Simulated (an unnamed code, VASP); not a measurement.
# One calculation of NiO, two programs

```
Ni O
1.0
     0.00000    2.08590    2.08590
     2.08590    0.00000    2.08590
     2.08590    2.08590    0.00000
Ni O
1 1
Direct
  0.00000 0.00000 0.00000
  0.50000 0.50000 0.50000
```

Alike in both runs: task single point; functional PBE; dispersion D3(BJ); k mesh 13 × 13 × 13; occupations fermi-dirac, width 0.15 eV; collinear spin; Hubbard terms Ni d U = 1.5 eV.

```csv
,VASP,unnamed code
version,VASP 6.6.1,unnamed code
potentials or method,"VASP PAW PBE potentials, release 64 (Ni, O), cutoff 600 eV","plane waves, PAW"
valence electrons in the cell,16,24
```

|  | VASP | unnamed code | unnamed code less VASP |
| --- | --- | --- | --- |
| gap on the k mesh at the Fermi level (eV) | none | none | - |
| net moment per atom (μB) | 0.98 | 0.97 | 0.000 |
| size of the moment on the site where the two differ most (μB) | 1.63 | 1.59 | -0.043 |

Site moments also hang on the region over which each program counts them. The programs project onto different local orbitals, so the same U acts differently, and such runs can settle in different states. A gap of «none» marks a metal or a gap that the smearing closes. VASP's potentials hold 16 valence electrons a cell and the unnamed code's 24, so a difference there can come from the potentials and not from the codes. The unnamed code's warnings: filled band counts differ across k points.
